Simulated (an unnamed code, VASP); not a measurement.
## Al2SbP: VASP beside the unnamed code

File INCAR:

```
PREC = Accurate
ENCUT = 520
EDIFF = 1E-6
ISMEAR = 0
SIGMA = 0.01
LREAL = F
LASPH = T
NELM = 80
ALGO = Normal
ISIF = 2
LWAVE = F
LCHARG = T
GGA = PE
LELF = T
LVHAR = T
NBANDS = 16
```

Contents of KPOINTS:

```
Automatic mesh
0
Gamma
  6 6 4
```

Contents of POSCAR:

```
Al2SbP
1.0
    4.2209346127      0.0000000000      0.0000000000
    0.0000000000      4.2209346127      0.0000000000
    0.0000000000      0.0000000000      5.9841957530
P Al Sb
1 2 1
Direct
    0.0000000000      0.0000000000      0.0000000000
    0.0000000000      0.5000000000      0.7780084207
    0.5000000000      0.0000000000      0.2219915793
    0.5000000000      0.5000000000      0.5000000000
```

Input for the unnamed code:

```yaml
crystal:
  lattice:
    - [4.2209346127, 0.0, 0.0]
    - [0.0, 4.2209346127, 0.0]
    - [0.0, 0.0, 5.984195753]
  atoms:
    - { symbol: P, position: [0.0, 0.0, 0.0] }
    - { symbol: Al, position: [0.0, 0.5, 0.7780084207] }
    - { symbol: Sb, position: [0.5, 0.5, 0.5] }
    - { symbol: Al, position: [0.5, 0.0, 0.2219915793] }
kpoints:
  mp_grid: { grid: [6, 6, 4] }
hamiltonian:
  xc: pbe
scf:
  occupations: { method: fixed }
  n_extra_bands: 5
output:
  forces: true
  stress: true
  eigenvalues: true
```

Alike in both runs: task single point; functional PBE; k mesh 6 × 6 × 4; no spin polarisation.

|  | VASP | unnamed code |
| --- | --- | --- |
| version | VASP 6.6.1 | unnamed code |
| potentials or method | VASP PAW PBE potentials, release 64 (P, Al, Sb) | plane waves, PAW |
| plane-wave cutoff (eV) | 520 | 420 |
| occupations | gaussian, width 0.01 eV | fixed |
| valence electrons in the cell | 16 | 26 |

The unnamed code gave:

* gap on the k mesh at the Fermi level (eV): 0.58
* pressure (GPa): -3.2
* rms of the force components (eV/Å): 0.028

**Question.** Estimate VASP's values.

**Answer.** gap on the k mesh at the Fermi level (eV): 0.57; pressure (GPa): -3.2; rms of the force components (eV/Å): 0.016.

VASP's potentials hold 16 valence electrons a cell and the unnamed code's 26, so a difference there can come from the potentials and not from the codes.

Neither program's run includes spin-orbit coupling.

Cost of the runs:

|  | VASP | unnamed code |
| --- | --- | --- |
| wall time | not given | 2.6 s |
| run on | 1 core | 2 threads |
| processor | Intel Xeon Platinum 8259CL (Skylake/Cascade Lake) | Arm Neoverse V2 |
| launch command | `mpirun -np 1 vasp_std > vasp.out` | `dft run input.yaml --threads 2 --pin off --max-ram 2764MiB --backend cpu --events-out ev --progress --plain --runs-dir out` |

Each run was timed once on a host shared with other jobs, which can slow it. A time includes anything else that the run computed. The unnamed code was a development build. These times show the scale of the cost.
